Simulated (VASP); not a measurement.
Crystal: Si5PdW2.

```
Si Pd W
1.0
     3.27878    0.06617   -0.05536
     0.06617    3.27478   -0.00455
    -0.18426   -0.01515   10.68471
Si Pd W
5 1 2
Cartesian
  1.4523 1.5671 9.2178
  1.6293 1.6625 1.4081
  1.6136 1.6393 6.6009
  -0.0403 0.0191 5.3260
  1.5571 1.6432 3.9024
  -0.0133 0.0770 0.0620
  -0.0608 3.2755 7.8570
  -0.0268 0.0200 2.8979
```

- Program: VASP 6.6.1
- Task: relaxation of cell and atoms
- Functional: PBE
- Potentials or basis: VASP PAW PBE potentials, release 64 (Si, Pd, W_sv)
- Cutoff: 500 eV
- k mesh: 6 × 6 × 2
- Occupations: gaussian, width 0.2 eV
- Spin: no spin polarisation

At the start: pressure 0.4 GPa; volume 14.33 Å³/atom.

How do energy, volume and symmetry change on relaxing?

Over 23 steps the energy falls by 40.3 meV/atom and the volume is 14.16 Å³/atom (-1.2 %); space group P1 (No. 1, to 0.1 Å) before, P4/mmm (No. 123, to 0.1 Å).

The path:
```
step  energy change (eV)  largest force (eV/Å)  pressure (GPa)  volume (Å³)
   1              0.0000                1.8090            0.37       114.64
   2             -0.2487                0.4175           -2.73       115.15
   3             -0.2499                0.4722           -2.87       115.18
   4             -0.2668                0.3340            3.97       111.00
   5             -0.2865                0.3600            0.94       112.73
   6             -0.3055                0.2009            0.31       113.07
   7             -0.3068                0.2414            0.12       113.19
   8             -0.3141                0.1229           -0.35       113.46
   9             -0.3157                0.0917           -0.68       113.66
  10             -0.3177                0.1307            0.85       112.74
  11             -0.3183                0.1033            0.34       113.04
  12             -0.3205                0.0649            0.10       113.12
  13             -0.3205                0.0684            0.06       113.13
  14             -0.3210                0.0468           -0.13       113.24
  15             -0.3211                0.0439           -0.27       113.31
  16             -0.3214                0.0428           -0.08       113.21
  17             -0.3215                0.0427            0.02       113.15
  18             -0.3215                0.0427            0.06       113.13
  19             -0.3216                0.0306            0.05       113.13
  20             -0.3217                0.0413            0.04       113.14
  21             -0.3219                0.0290           -0.04       113.19
  22             -0.3220                0.0216           -0.20       113.29
  23             -0.3221                0.0219           -0.15       113.26
```

Final structure:
```xyz
8
Lattice="3.2463 0.0002 -0.0014 0.0004 3.2460 0.0027 -0.0055 0.0079 10.7479" Properties=species:S:1:pos:R:3 pbc="T T T"
Si    1.6223    1.6209    9.3389
Si    1.6212    1.6382    1.4078
Si    1.6226    1.6174    6.6750
Si   -0.0015    3.2445    5.3775
Si    1.6204    1.6300    4.0733
Pd    3.2395    0.0125   -0.0006
W     0.0007    3.2372    7.8600
W     3.2424    0.0118    2.8905
```

The PBE cell relaxation behind this (8 atoms in its input) took 21 min of wall time on one MPI rank of virtual AMD Turin. The command was `mpirun -np 1 vasp_std > vasp.out`. The host was shared with other jobs.
